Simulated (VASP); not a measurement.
# Ti (Fm-3m) in VASP: notebook

The runs below take Ti through relaxation of cell and atoms, single point, with LDA.

All numbers are computed with VASP 6.6.1; they aren't measurements. Logs are shortened: lines on timing, memory, paths and dates and some standing lists are left out, and cuts for length are marked.

**1. The cell of the first run**

It takes space group Fm-3m (No. 225, cubic). The conventional cell has a = 3.982 Å, b = 3.982 Å, c = 3.982 Å, α = 90.00°, β = 90.00°, γ = 90.00°. Within 3.7 Å of Ti (site symmetry m-3m) lie 12 Ti at 2.82 Å.

This isn't the form of Ti at room conditions, which is hcp.

**2. Relaxation of cell and atoms, LDA, target pressure 2.1 GPa, at which the enthalpy is minimised**

INCAR

```
SYSTEM = Ti
PREC = Accurate
ENCUT = 500
EDIFF = 1E-7
ISMEAR = -1
SIGMA = 0.1
LREAL = .False.
LASPH = .True.
NELM = 120
ALGO = Normal
ISIF = 3
LWAVE = .False.
LCHARG = .False.
GGA = CA
IBRION = 2
NSW = 32
EDIFFG = -0.005
PSTRESS = 21.0
GGA_COMPAT = .False.
NELMIN = 4
```

KPOINTS

```
regular mesh
0
Gamma
  17 17 17
  0 0 0
```

POSCAR

```
Ti
1.0
    0.0000000000      1.9912294495      1.9912294495
    1.9912294495      0.0000000000      1.9912294495
    1.9912294495      1.9912294495      0.0000000000
Ti
1
Direct
    0.0000000000      0.0000000000      0.0000000000
```

Potentials or basis: VASP PAW LDA potentials, release 64 (Ti_sv).

Command:

```
$ cat potpaw_LDA.64/Ti_sv/POTCAR > POTCAR
$ mpirun -np 1 vasp_std > vasp.out
```

OUTCAR:

```text
SYSTEM = Ti
   PREC = Accurate
   ENCUT = 500
   EDIFF = 1E-7
   ISMEAR = -1
   LREAL = .False.
   LASPH = .True.
   NELM = 120
   ISIF = 3
   GGA = CA
   IBRION = 2
   NSW = 32
   EDIFFG = -0.005
   PSTRESS = 21.0
   NELMIN = 4

 ion  position               nearest neighbor table
   1  0.000  0.000  0.000-

  LATTYP: Found a face centered cubic cell.
 ALAT       =     3.9824588990

  Lattice vectors:

 A1 = (   0.0000000000,   1.9912294495,   1.9912294495)
 A2 = (   1.9912294495,   0.0000000000,   1.9912294495)
 A3 = (   1.9912294495,   1.9912294495,   0.0000000000)

Analysis of symmetry for initial positions (statically):
=====================================================================
 Subroutine PRICEL returns:
 Original cell was already a primitive cell.

 Routine SETGRP: Setting up the symmetry group for a
 face centered cubic supercell.

 Subroutine GETGRP returns: Found 48 space group operations
 (whereof 48 operations were pure point group operations)
 out of a pool of 48 trial point group operations.

The static configuration has the point symmetry O_h .

Analysis of symmetry for dynamics (positions and initial velocities):
=====================================================================
 Subroutine PRICEL returns:
 Original cell was already a primitive cell.

 Routine SETGRP: Setting up the symmetry group for a
 face centered cubic supercell.

 Subroutine GETGRP returns: Found 48 space group operations
 (whereof 48 operations were pure point group operations)
 out of a pool of 48 trial point group operations.

The dynamic configuration has the point symmetry O_h .

 Subroutine INISYM returns: Found 48 space group operations
 (whereof 48 operations are pure point group operations),
 and found     1 'primitive' translations

----------------------------------------------------------------------------------------

                                     Primitive cell

  volume of cell :      15.7904

  direct lattice vectors                    reciprocal lattice vectors
     0.000000000  1.991229450  1.991229450    -0.251101148  0.251101148  0.251101148
     1.991229450  0.000000000  1.991229450     0.251101148 -0.251101148  0.251101148
     1.991229450  1.991229450  0.000000000     0.251101148  0.251101148 -0.251101148

  length of vectors
     2.816023693  2.816023693  2.816023693     0.434919946  0.434919946  0.434919946

  position of ions in fractional coordinates (direct lattice)
     0.000000000  0.000000000  0.000000000

  ion indices of the primitive-cell ions
   primitive index   ion index
                 1           1

----------------------------------------------------------------------------------------

 KPOINTS: regular mesh

Automatic generation of k-mesh.
 Grid dimensions read from file:
 generate k-points for:   17   17   17

 Generating k-lattice:

  Cartesian coordinates                     Fractional coordinates (reciprocal lattice)
    -0.014770656  0.014770656  0.014770656     0.058823529  0.000000000  0.000000000
     0.014770656 -0.014770656  0.014770656     0.000000000  0.058823529  0.000000000
     0.014770656  0.014770656 -0.014770656     0.000000000  0.000000000  0.058823529

  Length of vectors
     0.025583526  0.025583526  0.025583526

  Shift w.r.t. Gamma in fractional coordinates (k-lattice)
     0.000000000  0.000000000  0.000000000

 Subroutine IBZKPT returns following result:
 ===========================================

 Found    165 irreducible k-points:

 Following reciprocal coordinates:
            Coordinates               Weight
  0.000000  0.000000  0.000000      1.000000
  0.058824  0.000000  0.000000      8.000000
  0.117647  0.000000  0.000000      8.000000
  0.176471  0.000000  0.000000      8.000000
  0.235294  0.000000  0.000000      8.000000
  0.294118  0.000000  0.000000      8.000000
[... 16 lines left out ...]
 -0.176471  0.058824  0.000000     24.000000
 -0.117647  0.058824  0.000000     24.000000
 [... further k-points ...]
   k-points           NKPTS =    165   k-points in BZ     NKDIM =    165   number of bands    NBANDS=     10
   number of dos      NEDOS =    301   number of ions     NIONS =      1
   total plane-waves  NPLWV =  13824
   dimension x,y,z NGX =    24 NGY =   24 NGZ =   24
   dimension x,y,z NGXF=    48 NGYF=   48 NGZF=   48
   ions per type =               1
   NGX,Y,Z   is equivalent  to a cutoff of  14.17, 14.17, 14.17 a.u.
   NGXF,Y,Z  is equivalent  to a cutoff of  28.34, 28.34, 28.34 a.u.
 SYSTEM =  Ti
   PREC   = accura    normal or accurate (medium, high low for compatibility)
   ISTART =      0    job   : 0-new  1-cont  2-samecut
   ICHARG =      2    charge: 1-file 2-atom 10-const
   ISPIN  =      1    spin polarized calculation?
   LNONCOLLINEAR =      F non collinear calculations
   LSORBIT =      F    spin-orbit coupling
   LASPH  =      T    aspherical Exc in radial PAW
   ENCUT  =  500.0 eV  36.75 Ry    6.06 a.u.   5.13  5.13  5.13*2*pi/ulx,y,z
   NELM   =    120;   NELMIN=  4; NELMDL= -5     # of ELM steps
   EDIFF  = 0.1E-06   stopping-criterion for ELM
   LREAL  =      F    real-space projection
   EDIFFG = -.5E-02   stopping-criterion for IOM
   NSW    =     32    number of steps for IOM
   IBRION =      2    ionic relax: 0-MD 1-quasi-New 2-CG
   NFREE  =      1    steps in history (QN), initial steepest desc. (CG)
   ISIF   =      3    stress and relaxation
   ISYM   =      2    0-nonsym 1-usesym 2-fastsym
   POTIM  = 0.5000    time-step for ionic-motion
   TEBEG  =    0.0;   TEEND  =   0.0 temperature during run
   PSTRESS=   21.0 pullay stress
   NELECT =      12.0000    total number of electrons
   NUPDOWN=      -1.0000    fix difference up-down
   EMIN   =  10.00;   EMAX   =-10.00  energy-range for DOS
   EFERMI =   0.00;   METHOD = LEGACY
   ISMEAR =    -1;   SIGMA  =   0.10  broadening in eV -4-tet -1-fermi 0-gaus
   EFERMI_NEDOS =   21; number of points for ismear=-14 and -15
   IALGO  =     38    algorithm
   IMIX   =      4    mixing-type and parameters
     AMIX     =   0.40;   BMIX     =  1.00
     AMIX_MAG =   1.60;   BMIX_MAG =  1.00
  volume/ion in A,a.u.               =      15.79       106.56
  Fermi-wavevector in a.u.,A,eV,Ry     =   1.493954  2.823164 30.366830  2.231899
  Thomas-Fermi vector in A             =   2.606289
   LORBIT       =      0    0 simple, 1 ext, 2 COOP (PROOUT), +10 PAW based schemes
   GGA     = CA    functional components
   LHFCALC =     F    Hartree Fock is set to
   AEXX    =    0.0000 exact exchange contribution
   IVDW    =     0    specifies the selected vdW correction
   LEPSILON=     F    determine dielectric tensor
   LRPA    =     F    only Hartree local field effects (RPA)
 conjugate gradient relaxation of ions
 non-spin polarized calculation
  energy-cutoff  :      500.00
  volume of cell :       15.79
 maximum number of plane-waves:       415
 NGX is ok and might be reduce to    24

--------------------------------------- Ionic step        1  -------------------------------------------

 number of electron      11.9999998 magnetization

 Free energy of the ion-electron system (eV)
  ---------------------------------------------------
  ext. energy  EPLUGINS =         0.00000000
  ---------------------------------------------------
  free energy    TOTEN  =        -8.52394143 eV

  energy without entropy =       -8.47288981  energy(sigma->0) =       -8.49841562

------------------------ aborting loop because EDIFF is reached ----------------------------------------

  FORCE on cell =-STRESS in cart. coord.  units (eV):
  Direction    XX          YY          ZZ          XY          YZ          ZX
  --------------------------------------------------------------------------------------
  -------------------------------------------------------------------------------------
  Total        0.1798698      0.1798698      0.1798698      0.0000000      0.0000000     -0.0000000
  in kB       18.2505077     18.2505077     18.2505077      0.0000000      0.0000000     -0.0000000
  external PRESSURE =      -2.7494923 kB  Pullay stress =      21.0000000 kB
[... 59 lines left out ...]
  enthalpy is  TOTEN    =        -8.3169805360 eV   P V=        0.2061570953

--------------------------------------- Ionic step        3  -------------------------------------------

 number of electron      11.9999998 magnetization

 Free energy of the ion-electron system (eV)
  ---------------------------------------------------
  ext. energy  EPLUGINS =         0.00000000
  ---------------------------------------------------
  free energy    TOTEN  =        -8.52353830 eV

  energy without entropy =       -8.47262458  energy(sigma->0) =       -8.49808144

 E-fermi :   9.0639     XC(G=0): -12.2573

 val. band max:        9.0625398323   @ k =   0.2941   0.0000   0.0000
 cond. band min:       9.0685282938   @ k =  -0.2941   0.2353   0.0588
 fundamental gap:      0.0059884615
 Fermi energy:         9.0638785009

 k-point     1 :       0.0000    0.0000    0.0000
  band No.  band energies     occupation
      1     -46.8096      2.00000
      2     -22.9015      2.00000
      3     -22.9015      2.00000
      4     -22.9015      2.00000
      5       2.8310      2.00000
      6       9.9584      0.00026
      7       9.9584      0.00026
      8       9.9584      0.00026
      9      11.7964      0.00000
     10      11.7964      0.00000
[... 287 lines left out ...]
 k-point    24 :      -0.1176    0.0588    0.0000
  band No.  band energies     occupation
      1     -46.7715      2.00000
      2     -23.0869      2.00000
      3     -22.9476      2.00000
      4     -22.9159      2.00000
      5       3.5837      2.00000
      6       9.5088      0.02310
      7      10.2054      0.00002
      8      10.2155      0.00002
      9      11.4892      0.00000
     10      11.8375      0.00000

 [... further k-points ...]

------------------------ aborting loop because EDIFF is reached ----------------------------------------

  FORCE on cell =-STRESS in cart. coord.  units (eV):
  Direction    XX          YY          ZZ          XY          YZ          ZX
  --------------------------------------------------------------------------------------
  -------------------------------------------------------------------------------------
  Total        0.2064218      0.2064218      0.2064218      0.0000000     -0.0000000      0.0000000
  in kB       20.9883141     20.9883141     20.9883141      0.0000000     -0.0000000      0.0000000
  external PRESSURE =      -0.0116859 kB  Pullay stress =      21.0000000 kB
[... 16 lines left out ...]
  FREE ENERGIE OF THE ION-ELECTRON SYSTEM (eV)
  ---------------------------------------------------
  free  energy   TOTEN  =        -8.5235382956 eV

  energy  without entropy=       -8.4726245849  energy(sigma->0) =       -8.49808144

  enthalpy is  TOTEN    =        -8.3170016051 eV   P V=        0.2065366905

 reached required accuracy - stopping structural energy minimisation
```

Run time: 28 s. Hardware: 1 thread of Intel Xeon (Emerald Rapids), shared host; peak memory 0.15 GiB.

Results:

| Quantity | Value |
| --- | --- |
| Free energy | -8.5235 eV |
| Relaxed volume | 15.76 Å³/atom |
| Relaxed cell | a = 2.814 Å, b = 2.814 Å, c = 2.814 Å, α = 60.00°, β = 60.00°, γ = 60.00° |
| Space group after relaxing (to 0.1 Å) | Fm-3m (No. 225) |
| Energy change on relaxing (the run minimises the enthalpy) | +0.4 meV/atom |
| Ionic steps | 3 |
| Pressure after relaxing | 2.1 GPa |
| Band gap on the k mesh | zero (bands 6 and 7 overlap by 1.40 eV) |

The path:
```
step  energy change (eV)  largest force (eV/Å)  pressure (GPa)  volume (Å³)
   1              0.0000                0.0000            1.83        15.79
   2              0.0008                0.0000            2.33        15.73
   3              0.0004                0.0000            2.10        15.76
```

Final structure:
```
Ti
1.0
     0.00000    1.98985    1.98985
     1.98985    0.00000    1.98985
     1.98985    1.98985    0.00000
Ti
1
Direct
  0.00000 0.00000 0.00000
```

Levels at points of the mesh, in eV from the Fermi level:
```tsv
k point	band 3	band 4	band 5	band 6	band 7	band 8	band 9	band 10
(0.00, 0.00, 0.00)	-31.97	-31.97	-6.23	0.89	0.89	0.89	2.73	2.73
```

Caveat: the cell is relaxed towards a set pressure, so the run minimises the enthalpy, not the energy.

(Part 1 of 2 ends here.)
